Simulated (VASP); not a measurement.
# MgI2 (P-3m1) in VASP: a series of runs, part 2 of 2

VASP 6.6.1.

**4. Single point, r2SCAN**

This run uses another cell than the first one, of 32.68 Å³/atom.

POSCAR reads:

```
MgI2
1.0
    4.0840471951      0.0000000000      0.0000000000
   -2.0420235975      3.5368886212      0.0000000000
    0.0000000000      0.0000000000      6.7870156286
I Mg
2 1
Direct
    0.6666666667      0.3333333333      0.7500000000
    0.3333333333      0.6666666667      0.2500000000
    0.0000000000      0.0000000000      0.0000000000
```

INCAR.step1 reads:

```
SYSTEM = MgI2
PREC = Accurate
ENCUT = 520
ISMEAR = -1
SIGMA = 0.05
LREAL = .FALSE.
LASPH = .TRUE.
NELM = 100
NBANDS = 15
GGA = PE
ALGO = Normal
EDIFF = 1E-4
LWAVE = .TRUE.
LCHARG = .FALSE.
```

INCAR.step2 reads:

```
SYSTEM = MgI2
PREC = Accurate
ENCUT = 520
EDIFF = 1E-6
ISMEAR = -1
SIGMA = 0.05
LREAL = .FALSE.
LASPH = .TRUE.
NELM = 100
ALGO = Normal
ISIF = 2
LWAVE = .FALSE.
LCHARG = .FALSE.
METAGGA = R2SCAN
LMIXTAU = .TRUE.
NBANDS = 15
ISTART = 1
```

KPOINTS reads:

```
Automatic mesh
0
G
  8 8 4
  0 0 0
```

Run with:

```bash
> cat potpaw_PBE.64/I/POTCAR potpaw_PBE.64/Mg/POTCAR > POTCAR
> cp INCAR.step1 INCAR
> mpirun -np 1 vasp_std > vasp.out
> cp INCAR.step2 INCAR
> mpirun -np 1 vasp_std > vasp.out
```

It took 3.4 min on 1 thread of Intel Xeon Platinum 8259CL at 2.50GHz (Skylake/Cascade Lake), shared host; peak memory 0.24 GiB.

It converged, with:

```
Free energy            : -56.8866 eV
Pressure               : 1.5 GPa
Largest force          : 0.135 eV/Å
Band gap on the k mesh : 4.12 eV (least direct gap 4.64 eV)
```

Forces in eV/Å, atoms in the order of the input:
```
I    0.000  0.000  0.135
I    0.000  0.000 -0.135
Mg   0.000  0.000  0.000
```

Stress tensor (GPa, compression positive):
```
1.75 0.00 0.00
0.00 1.75 0.00
0.00 0.00 0.90
```

Levels at points of the mesh, in eV from the valence-band top:
| k point | band 4 | band 5 | band 6 | band 7 | band 8 | band 9 | band 10 | band 11 | band 12 | band 13 |
| --- | --- | --- | --- | --- | --- | --- | --- | --- | --- | --- |
| (0.00, 0.00, 0.00) | -0.42 | -0.42 | -0.02 | 0.00 | 0.00 | 4.64 | 5.53 | 7.45 | 7.45 | 8.00 |
| (0.50, 0.00, 0.00) | -2.98 | -2.11 | -1.42 | -1.05 | -0.46 | 4.26 | 5.83 | 5.96 | 7.49 | 8.57 |
| (0.00, 0.00, 0.50) | -1.73 | -0.29 | -0.29 | -0.14 | -0.14 | 5.66 | 5.68 | 7.22 | 7.22 | 8.43 |
| (0.50, 0.00, 0.50) | -3.46 | -1.20 | -1.19 | -0.93 | -0.77 | 4.15 | 5.64 | 6.10 | 6.50 | 8.44 |

Caveat: the PAW data sets were made with another functional, which shifts forces and pressure a little; spin-orbit coupling is left out, which moves the levels of the heavy elements. A k mesh can miss the band edges.

**5. Single point, r2SCAN**

This run uses another cell than the first one, of 33.36 Å³/atom.

POSCAR reads:

```
MgI2
1.0
    4.1122139279      0.0000000000      0.0000000000
   -2.0561069639      3.5612817274      0.0000000000
    0.0000000000      0.0000000000      6.8338241120
I Mg
2 1
Direct
    0.6666666667      0.3333333333      0.7500000000
    0.3333333333      0.6666666667      0.2500000000
    0.0000000000      0.0000000000      0.0000000000
```

INCAR.step1 reads:

```
PREC = Accurate
ENCUT = 520
ISMEAR = -1
SIGMA = 0.05
LREAL = False
LASPH = True
NELM = 60
NBANDS = 15
GGA = PE
ALGO = Normal
EDIFF = 1E-4
LWAVE = True
LCHARG = False
```

INCAR.step2 reads:

```
PREC = Accurate
ENCUT = 520
EDIFF = 1E-6
ISMEAR = -1
SIGMA = 0.05
LREAL = False
LASPH = True
NELM = 60
ALGO = Normal
ISIF = 2
LWAVE = False
LCHARG = True
METAGGA = R2SCAN
LMIXTAU = True
LELF = True
LVHAR = True
NBANDS = 15
ISTART = 1
```

KPOINTS reads:

```
regular mesh
0
Gamma
  8 8 4
```

Potentials or basis: VASP PAW PBE potentials, release 64 (I, Mg).

Run with:

```bash
> cat potpaw_PBE.64/I/POTCAR potpaw_PBE.64/Mg/POTCAR > POTCAR
> cp INCAR.step1 INCAR
> mpirun -np 1 vasp_std > vasp.out
> cp INCAR.step2 INCAR
> mpirun -np 1 vasp_std > vasp.out
```

OUTCAR:

```text
PREC = Accurate
   ENCUT = 520
   EDIFF = 1E-6
   ISMEAR = -1
   LREAL = False
   LASPH = True
   NELM = 60
   ISIF = 2
   METAGGA = R2SCAN
   ISTART = 1

 ion  position               nearest neighbor table
   1  0.667  0.333  0.750-   3 2.92   3 2.92   3 2.92
   2  0.333  0.667  0.250-   3 2.92   3 2.92   3 2.92
   3  0.000  0.000  0.000-   1 2.92   2 2.92   1 2.92   2 2.92   1 2.92   2 2.92

  LATTYP: Found a hexagonal cell.
 ALAT       =     4.1122139279
 C/A-ratio  =     1.6618357488

  Lattice vectors:

 A1 = (   4.1122139279,   0.0000000000,   0.0000000000)
 A2 = (  -2.0561069639,   3.5612817274,   0.0000000000)
 A3 = (   0.0000000000,   0.0000000000,   6.8338241120)

Analysis of symmetry for initial positions (statically):
=====================================================================
 Subroutine PRICEL returns:
 Original cell was already a primitive cell.

 Routine SETGRP: Setting up the symmetry group for a
 hexagonal supercell.

 Subroutine GETGRP returns: Found 12 space group operations
 (whereof 12 operations were pure point group operations)
 out of a pool of 24 trial point group operations.

The static configuration has the point symmetry D_3d.

[... 171 lines left out ...]
      1     -10.2427      2.00000
      2      -9.4829      2.00000
      3      -1.4640      2.00000
      4       1.8574      2.00000
      5       1.8574      2.00000
      6       2.2401      2.00000
      7       2.2574      2.00000
      8       2.2574      2.00000
      9       6.7918      0.00000
     10       7.7841      0.00000
     11       9.6867      0.00000
     12       9.6867      0.00000
     13      10.2832      0.00000
     14      11.1134      0.00000
[... 401 lines left out ...]
      2      -9.2334      2.00000
      3      -1.0413      2.00000
      4      -0.5935      2.00000
      5       0.1208      2.00000
      6       0.5758      2.00000
      7       0.9962      2.00000
      8       1.6621      2.00000
      9       7.1862      0.00000
     10       8.6523      0.00000
     11       9.5922      0.00000
     12      10.0272      0.00000
     13      10.6069      0.00000
     14      10.7576      0.00000
     15      11.9606      0.00000

 [... further k-points ...]
[... 5 lines left out ...]
  --------------------------------------------------------------------------------------
  -------------------------------------------------------------------------------------
  Total        0.6130243      0.6130243      0.1013442      0.0000000      0.0000000     -0.0000000
  in kB        9.8139178      9.8139178      1.6224220      0.0000000      0.0000000     -0.0000000
  external PRESSURE =       7.0834192 kB  Pullay stress =       0.0000000 kB

 VOLUME and BASIS-vectors are now :
 -----------------------------------------------------------------------------
  energy-cutoff  :      520.00
  volume of cell :      100.08
      direct lattice vectors                 reciprocal lattice vectors
     4.112213928  0.000000000  0.000000000     0.243178010  0.140398890  0.000000000
    -2.056106964  3.561281727  0.000000000     0.000000000  0.280797779  0.000000000
     0.000000000  0.000000000  6.833824112     0.000000000  0.000000000  0.146330954

 POSITION                                       TOTAL-FORCE (eV/Angst)
 -----------------------------------------------------------------------------------
      2.05611      1.18709      5.12537         0.000000      0.000000      0.229424
     -0.00000      2.37419      1.70846        -0.000000     -0.000000     -0.229424
      0.00000      0.00000      0.00000        -0.000000      0.000000      0.000000
 -----------------------------------------------------------------------------------
    total drift:                                0.000000     -0.000000      0.000000

  FREE ENERGIE OF THE ION-ELECTRON SYSTEM (eV)
  ---------------------------------------------------
  free  energy   TOTEN  =       -56.9006545430 eV

  energy  without entropy=      -56.9006545429  energy(sigma->0) =      -56.90065454
```

Run time: 3.3 min. Hardware: 1 thread of Intel Xeon Platinum 8259CL at 2.50GHz (Skylake/Cascade Lake), shared host; peak memory 0.26 GiB.

Results:

```
Free energy            : -56.9007 eV
Pressure               : 0.7 GPa
Largest force          : 0.229 eV/Å
Band gap on the k mesh : 4.10 eV (least direct gap 4.53 eV)
```

Forces on the atoms (eV/Å):
```
I    0.000  0.000  0.229
I    0.000  0.000 -0.229
Mg   0.000  0.000  0.000
```

Caveat: the PAW data sets were made with another functional, which shifts forces and pressure a little; spin-orbit coupling is left out, which moves the levels of the heavy elements. r2SCAN opens gaps a little over a GGA but as a rule still falls short of measured ones.

**6. Single point, r2SCAN**

This run uses another cell than the first one, of 34.04 Å³/atom.

POSCAR reads:

```
MgI2
1.0
    4.1400000000      0.0000000000      0.0000000000
   -2.0700000000      3.5853451717      0.0000000000
    0.0000000000      0.0000000000      6.8800000000
I Mg
2 1
Direct
    0.6666666667      0.3333333333      0.7500000000
    0.3333333333      0.6666666667      0.2500000000
    0.0000000000      0.0000000000      0.0000000000
```

INCAR.step1 reads:

```
SYSTEM = MgI2
ALGO     = Normal         ! electronic algorithm
EDIFF    = 1E-4           ! SCF threshold, eV
ENCUT    = 520            ! plane-wave cutoff, eV
GGA      = PE             ! functional
ISMEAR   = -1             ! smearing method
LASPH    = .TRUE.         ! aspherical terms in the spheres
LCHARG   = .FALSE.        ! write CHGCAR
LREAL    = .FALSE.        ! projectors in reciprocal space
LWAVE    = .TRUE.         ! write WAVECAR
NBANDS   = 15             ! bands
NELM     = 100            ! most SCF steps
PREC     = Accurate       ! precision mode
SIGMA    = 0.05           ! smearing width, eV
```

INCAR.step2 reads:

```
SYSTEM = MgI2
ALGO     = Normal         ! electronic algorithm
EDIFF    = 1E-6           ! SCF threshold, eV
ENCUT    = 520            ! plane-wave cutoff, eV
ISIF     = 2              ! what is computed and relaxed
ISMEAR   = -1             ! smearing method
ISTART   = 1            
LASPH    = .TRUE.         ! aspherical terms in the spheres
LCHARG   = .FALSE.        ! write CHGCAR
LMIXTAU  = .TRUE.       
LREAL    = .FALSE.        ! projectors in reciprocal space
LWAVE    = .FALSE.        ! write WAVECAR
METAGGA  = R2SCAN         ! meta-GGA
NBANDS   = 15             ! bands
NELM     = 100            ! most SCF steps
PREC     = Accurate       ! precision mode
SIGMA    = 0.05           ! smearing width, eV
```

KPOINTS reads:

```
k-points
0
G
  8 8 4
  0 0 0
```

Potentials or basis: VASP PAW PBE potentials, release 64 (I, Mg).

Run with:

```bash
> cat potpaw_PBE.64/I/POTCAR potpaw_PBE.64/Mg/POTCAR > POTCAR
> cp INCAR.step1 INCAR
> mpirun -np 1 vasp_std > vasp.out
> cp INCAR.step2 INCAR
> mpirun -np 1 vasp_std > vasp.out
```

Wall time 4.3 min (1 thread of Intel Xeon Platinum 8259CL at 2.50GHz (Skylake/Cascade Lake), shared host); peak memory 0.27 GiB.

The run converged. Its results:

| Quantity | Value |
| --- | --- |
| Free energy | -56.9055 eV |
| Pressure | 0.0 GPa |
| Largest force | 0.317 eV/Å |
| Band gap on the k mesh | 4.09 eV (least direct gap 4.44 eV) |

Forces in eV/Å, atoms in the order of the input:
```
I    0.000  0.000  0.317
I    0.000  0.000 -0.317
Mg   0.000  0.000  0.000
```

Stress tensor (GPa, compression positive):
```
 0.29  0.00  0.00
 0.00  0.29  0.00
 0.00  0.00 -0.50
```

Levels at points of the mesh, in eV from the valence-band top:
```tsv
k point	band 6	band 7	band 8	band 9	band 10	band 11
(0.00, 0.00, 0.00)	-0.02	0.00	0.00	4.44	5.52	7.41
(0.50, 0.00, 0.00)	-1.32	-0.96	-0.42	4.24	5.90	5.94
(0.00, 0.00, 0.50)	-0.26	-0.13	-0.13	5.47	5.62	7.20
(0.50, 0.00, 0.50)	-1.11	-0.85	-0.71	4.09	5.66	6.20
```

Caveat: the PAW data sets were made with another functional, which shifts forces and pressure a little; spin-orbit coupling is left out, which moves the levels of the heavy elements.

**7. Overview**

| level | potentials or basis | cell | gap on the mesh (eV) | pressure (GPa) | largest force (eV/Å) |
| --- | --- | --- | --- | --- | --- |
| LDA | VASP PAW LDA potentials, release 64 (I, Mg) | a = 4.221, b = 4.221, c = 7.015 Å, angles 90.0, 90.0, 120.0°, 3 atoms | 3.15 | -3.4 | 0.60 |
| r2SCAN | VASP PAW PBE potentials, release 64 (I, Mg) | a = 4.055, b = 4.055, c = 6.740 Å, angles 90.0, 90.0, 120.0°, 3 atoms | 4.13 | 2.3 | 0.03 |
| r2SCAN | VASP PAW PBE potentials, release 64 (I, Mg) | a = 4.084, b = 4.084, c = 6.787 Å, angles 90.0, 90.0, 120.0°, 3 atoms | 4.12 | 1.5 | 0.14 |
| r2SCAN | VASP PAW PBE potentials, release 64 (I, Mg) | a = 4.112, b = 4.112, c = 6.834 Å, angles 90.0, 90.0, 120.0°, 3 atoms | 4.10 | 0.7 | 0.23 |
| r2SCAN | VASP PAW PBE potentials, release 64 (I, Mg) | a = 4.140, b = 4.140, c = 6.880 Å, angles 90.0, 90.0, 120.0°, 3 atoms | 4.09 | 0.0 | 0.32 |

Alike in all rows: task single point; no spin polarisation; k mesh 8 × 8 × 4; cutoff (eV) 520; smearing fermi-dirac 0.05 eV.

Caveats: spin-orbit coupling is left out, which moves the levels of the heavy elements; the PAW data sets were made with another functional, which shifts forces and pressure a little (at least some runs); the cell stands under tension (at least some runs).

Absolute energies hang on the potentials; compare differences alone.
